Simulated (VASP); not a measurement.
# TaC (Fm-3m) in VASP: further runs, part 2 of 2

VASP 6.6.1. Earlier steps stand in the parts before.

## 3. Elastic constants, PBEsol

This run uses another cell than the first one, of 10.51 Å³/atom.

File INCAR:

```
SYSTEM = TaC
ALGO = Normal ; EDIFF = 1E-8
ENCUT = 600 ; GGA = PS
GGA_COMPAT = .FALSE. ; IBRION = 6
ISIF = 3 ; ISMEAR = -1
LASPH = .TRUE. ; LCHARG = .FALSE.
LREAL = .FALSE. ; LWAVE = .FALSE.
NBANDS = 14 ; NELM = 120
NFREE = 2 ; NSW = 1
POTIM = 0.015 ; PREC = Accurate
SIGMA = 0.08
```

File KPOINTS:

```
k-points
0
G
  18 18 18
  0 0 0
```

File POSCAR:

```
TaC
1.0
    0.0000000000      2.1905780804      2.1905780804
    2.1905780804      0.0000000000      2.1905780804
    2.1905780804      2.1905780804      0.0000000000
Ta C
1 1
Direct
    0.0000000000      0.0000000000      0.0000000000
    0.5000000000      0.5000000000      0.5000000000
```

Potentials or basis: VASP PAW PBE potentials, release 64 (Ta_pv, C).

Run with:

```
> cat potpaw_PBE.64/Ta_pv/POTCAR potpaw_PBE.64/C/POTCAR > POTCAR
> mpirun -np 1 vasp_std > vasp.out
```

OUTCAR:

```text
SYSTEM = TaC
   EDIFF = 1E-8
   ENCUT = 600
   GGA = PS
   IBRION = 6
   ISIF = 3
   ISMEAR = -1
   LASPH = .TRUE.
   LREAL = .FALSE.
   NELM = 120
   NFREE = 2
   NSW = 1
   POTIM = 0.015
   PREC = Accurate

 ion  position               nearest neighbor table
   1  0.000  0.000  0.000-   2 2.19   2 2.19   2 2.19   2 2.19   2 2.19   2 2.19
   2  0.500  0.500  0.500-   1 2.19   1 2.19   1 2.19   1 2.19   1 2.19   1 2.19

  LATTYP: Found a face centered cubic cell.
 ALAT       =     4.3811561608

  Lattice vectors:

 A1 = (   0.0000000000,   2.1905780804,   2.1905780804)
 A2 = (   2.1905780804,   0.0000000000,   2.1905780804)
 A3 = (   2.1905780804,   2.1905780804,   0.0000000000)

Analysis of symmetry for initial positions (statically):
=====================================================================
 Subroutine PRICEL returns:
 Original cell was already a primitive cell.

 Routine SETGRP: Setting up the symmetry group for a
 face centered cubic supercell.

 Subroutine GETGRP returns: Found 48 space group operations
 (whereof 48 operations were pure point group operations)
 out of a pool of 48 trial point group operations.

The static configuration has the point symmetry O_h .

Analysis of symmetry for dynamics (positions and initial velocities):
=====================================================================
 Subroutine PRICEL returns:
[... 774 lines left out ...]
  in kB      160.8395145    159.5235075    159.5235075      0.0000000      0.0000000     -0.0000000
  external PRESSURE =     159.9621765 kB  Pullay stress =       0.0000000 kB
[... 17 lines left out ...]
  FREE ENERGIE OF THE ION-ELECTRON SYSTEM (eV)
  ---------------------------------------------------
  free  energy   TOTEN  =       -23.4819089751 eV

  energy  without entropy=      -23.4665871027  energy(sigma->0) =      -23.47424804

 INTERNAL STRAIN TENSORS FROM STRAINED CELLS
 ============================================

 INTERNAL STRAIN TENSOR FOR ION    1 for displacements in x,y,z  (eV/Angst):
          X           Y           Z          XY          YZ          ZX
  --------------------------------------------------------------------------------
  x     0.00000     0.00000     0.00000     0.00000     0.00000     0.00000
  y    -0.00000     0.00000    -0.00000    -0.00000     0.00000     0.00000
  z    -0.00000    -0.00000    -0.00000     0.00000    -0.00000    -0.00000

 INTERNAL STRAIN TENSORS FROM DISPLACED ATOMS
 ============================================

 INTERNAL STRAIN TENSOR FOR ION    1 for displacements in x,y,z  (eV/Angst):
          X           Y           Z          XY          YZ          ZX
  --------------------------------------------------------------------------------
  x     0.00000     0.00000     0.00000     0.00000     0.00000     0.00000
  y     0.00000     0.00000     0.00000     0.00000     0.00000     0.00000
  z     0.00000     0.00000     0.00000     0.00000     0.00000     0.00000

 INTERNAL STRAIN TENSOR FOR ION    2 for displacements in x,y,z  (eV/Angst):
          X           Y           Z          XY          YZ          ZX
  --------------------------------------------------------------------------------
  x     0.00000     0.00000     0.00000     0.00000     0.00000     0.00000
  y     0.00000     0.00000     0.00000     0.00000     0.00000     0.00000
  z     0.00000     0.00000     0.00000     0.00000     0.00000     0.00000

 Eigenvectors and eigenvalues of the dynamical matrix
 ----------------------------------------------------

   1 f  =   18.193202 THz   114.311259 2PiTHz  606.859891 cm-1    75.241003 meV
             X         Y         Z           dx          dy          dz
      0.000000  0.000000  0.000000     0.126933    0.214812    0.000000
      2.190578  2.190578  2.190578    -0.492637   -0.833698    0.000000
[... 21 lines left out ...]
   6 f/i=    0.000367 THz     0.002304 2PiTHz    0.012233 cm-1     0.001517 meV
             X         Y         Z           dx          dy          dz
      0.000000  0.000000  0.000000    -0.031147    0.954206    0.162065
      2.190578  2.190578  2.190578    -0.008025    0.245862    0.041758

--------------------------------------------------------------------------------------------------------

 ELASTIC MODULI CONTR FROM IONIC RELAXATION (kBar)
 Direction    XX          YY          ZZ          XY          YZ          ZX
 --------------------------------------------------------------------------------
 XX           0.0000      0.0000      0.0000      0.0000      0.0000      0.0000
 YY           0.0000      0.0000      0.0000      0.0000      0.0000      0.0000
 ZZ           0.0000      0.0000      0.0000      0.0000      0.0000      0.0000
 XY           0.0000      0.0000      0.0000      0.0000      0.0000      0.0000
 YZ           0.0000      0.0000      0.0000      0.0000      0.0000      0.0000
 ZX           0.0000      0.0000      0.0000      0.0000      0.0000      0.0000
 --------------------------------------------------------------------------------

 TOTAL ELASTIC MODULI (kBar)
 Direction    XX          YY          ZZ          XY          YZ          ZX
 --------------------------------------------------------------------------------
 XX        8951.0073   1443.6175   1443.6175     -0.0000      0.0000      0.0000
 YY        1443.6175   8951.0073   1443.6175     -0.0000     -0.0000     -0.0000
 ZZ        1443.6175   1443.6175   8951.0073     -0.0000      0.0000      0.0000
 XY          -0.0000     -0.0000     -0.0000   1831.4179      0.0000     -0.0000
 YZ           0.0000     -0.0000      0.0000      0.0000   1831.4179      0.0000
 ZX           0.0000     -0.0000      0.0000     -0.0000      0.0000   1831.4179
 --------------------------------------------------------------------------------
```

stdout:

```text
POSCAR found type information on POSCAR TaC
 POSCAR found :  2 types and       2 ions
 scaLAPACK will be used
 -----------------------------------------------------------------------------
|                                                                             |
|                                                                             |
|     You enforced a specific xc type in the INCAR file but a different       |
|     I HOPE YOU KNOW WHAT YOU ARE DOING!                                     |
[... 32 lines left out ...]
 Finite differences progress:
 bond charge predicted
 Finite differences progress:
 bond charge predicted
 Finite differences progress:
 bond charge predicted
 Finite differences progress:
 bond charge predicted
 Finite differences progress:
 bond charge predicted
 Finite differences progress:
 bond charge predicted
 Finite differences progress:
```

Wall time 32 min (1 thread of Intel Xeon 6975P-C (Granite Rapids), shared host); peak memory 1 GiB.

Results:

```
Elastic constants C11, C12, C44 : 911, 160, 183 GPa
Voigt bulk modulus              : 411 GPa
Highest phonon frequency at Γ   : 607 cm⁻¹
```

Phonon frequencies in cm⁻¹ (negative: imaginary):
| q point | frequencies |
| --- | --- |
| (0.000, 0.000, 0.000) | 0 0 0 607 607 607 |

Elastic tensor in Voigt notation (GPa, in the Cartesian axes of the cell as first typed):
```
911 160 160   0   0   0
160 911 160   0   0   0
160 160 911   0   0   0
  0   0   0 183   0   0
  0   0   0   0 183   0
  0   0   0   0   0 183
```

Clamped-ion elastic tensor (GPa):
```
911 160 160   0   0   0
160 911 160   0   0   0
160 160 911   0   0   0
  0   0   0 183   0   0
  0   0   0   0 183   0
  0   0   0   0   0 183
```

Pressure term: the cell is under a pressure of 16.0 GPa, the mean of the first three numbers on OUTCAR's first "in kB" line. That line isn't among those quoted here. By convention, VASP's IBRION = 6 tables give the curvature of the energy in logarithmic strain, while the moduli and stability follow from the slopes of stress against strain. In a stressed cell the two differ by the pressure in the nine constants of the upper-left block (C11, C12, …, C33). So 16.0 GPa was added to those nine, and the others, such as C44, are unchanged. That makes C11 911 GPa in place of 895, and the Voigt bulk modulus 411 GPa in place of 395. The table in the OUTCAR excerpt is as VASP printed it.

Caveat: the cell is under stress, which shifts elastic constants; the PAW data sets were made with another functional, which shifts forces and pressure a little; spin-orbit coupling is left out, which moves the levels of the heavy elements.
